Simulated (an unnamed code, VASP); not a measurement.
Two plane-wave programs on Pd

Contents of INCAR:

```
PREC = Accurate
ENCUT = 520
EDIFF = 1E-7
ISMEAR = -1
SIGMA = 0.05
LREAL = F
LASPH = T
NELM = 150
ALGO = Normal
ISIF = 2
LWAVE = F
LCHARG = F
ISPIN = 2
MAGMOM = 0.5 -0.5
LORBIT = 11
LMAXMIX = 4
GGA = B5
ALDAX = 1.0
AGGAX = 1.0
AGGAC = 1.0
ALDAC = 0.0
NBANDS = 21
```

Contents of KPOINTS:

```
regular mesh
0
Gamma
  18 18 13
```

Contents of POSCAR:

```
Pd
1.0
    2.9217617702      0.0000000000      0.0000000000
    0.0000000000      2.9217617702      0.0000000000
    0.0000000000      0.0000000000      4.1346415049
Pd
2
Direct
    1.0000000000      0.0000000000      0.0000000000
    0.5000000000      0.5000000000      0.5000000000
```

Input for the unnamed code:

```yaml
crystal:
  lattice:
    - [2.9217617702, 0.0, 0.0]
    - [0.0, 2.9217617702, 0.0]
    - [0.0, 0.0, 4.1346415049]
  atoms:
    - { symbol: Pd, position: [1.0, 0.0, 0.0], spin: 0.5 }
    - { symbol: Pd, position: [0.5, 0.5, 0.5], spin: -0.5 }
hamiltonian:
  xc: blyp
  pseudopotentials:
    kind: paw
    paw:
      Pd: "pseudopotentials/Pd.paw"
basis:
  ecutwfc: 420
  fft_grid_basis: typed
kpoints:
  mp_grid: { grid: [18, 18, 13], shift: [0, 0, 0] }
magnetization:
  spin_polarized: true
scf:
  occupations: { method: fermi_dirac, width: 0.05 }
output:
  stress: true
```

Alike in both runs: task single point; functional BLYP; k mesh 18 × 18 × 13; occupations fermi-dirac, width 0.05 eV; collinear spin.

```csv
,VASP,unnamed code
version,VASP 6.6.1,unnamed code
potentials or method,"VASP PAW PBE potentials, release 64 (Pd)","plane waves (420 eV) with PAW, scalar-relativistic"
plane-wave cutoff (eV),520,420
valence electrons in the cell,20,36
```

VASP gave:

```
pressure (GPa)                                                : -8.1
net moment per atom (μB)                                      : 0.00
size of the moment on the site where the two differ most (μB) : 0.00
```

Q: What did the unnamed code give for the same quantities?

A: Pressure (GPa): -8.2; net moment per atom (μB): 0.33; size of the moment on the site where the two differ most (μB): 0.34.

The net moments are unlike, so the other rows may belong to different states. VASP's potentials were made for PBE, not for BLYP. Site moments also hang on the region over which each program counts them. VASP's potentials hold 20 valence electrons a cell and the unnamed code's 36, so a difference there can come from the potentials and not from the codes. The unnamed code's warnings: seeded moment not kept.
